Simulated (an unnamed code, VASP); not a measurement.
**One calculation of Hg3O2, two programs**

```
CELL_PARAMETERS angstrom
2.94342 1.69938 7.26123
-2.94342 1.69938 7.26123
0.00000 -3.39877 7.26123
ATOMIC_POSITIONS crystal
Hg 0.02014 0.47986 0.75000
Hg 0.75000 0.02014 0.47986
Hg 0.47986 0.75000 0.02014
Hg 0.97986 0.52014 0.25000
Hg 0.25000 0.97986 0.52014
Hg 0.52014 0.25000 0.97986
O 0.90336 0.90336 0.90336
O 0.59664 0.59664 0.59664
O 0.09664 0.09664 0.09664
O 0.40336 0.40336 0.40336
```

Alike in both runs: functional PBE; k mesh 6 × 6 × 6; occupations gaussian, width 0.02 eV; no spin polarisation.

The unnamed code relaxed the structure, and its values are those at the end. VASP's run is a single point on that final structure, the one shown.

```csv
,VASP,unnamed code
version,VASP 6.6.1,unnamed code
potentials or method,"VASP PAW PBE potentials, release 64 (Hg, O)","scalar-relativistic, plane waves, PAW"
plane-wave cutoff (eV),520,420
valence electrons in the cell,96,144
```

|  | VASP | unnamed code | unnamed code less VASP |
| --- | --- | --- | --- |
| gap on the k mesh at the Fermi level (eV) | 1.39 | 1.40 | +0.009 |
| least direct gap on the mesh (eV) | 1.39 | 1.40 | +0.009 |
| pressure (GPa) | 0.9 | 0.0 | -0.91 |
| rms of the force components (eV/Å) | 0.019 | 0.000 | -0.0188 |

VASP's potentials hold 96 valence electrons a cell and the unnamed code's 144, so a difference there can come from the potentials and not from the codes.

Neither program's run includes spin-orbit coupling.

Time and hardware:

- unnamed code: 26 s of wall time on 1 thread of an AMD EPYC 9R45 (Zen 5), started by `dft run input.yaml --threads 1 --pin off --max-ram 2560MiB --backend cpu --events-out ev --progress --plain --runs-dir out`.

Each run was timed once on a host shared with other jobs, which can slow it. The unnamed code's time covers its whole relaxation, of 2 steps. The unnamed code was a development build. These times show the scale of the cost.
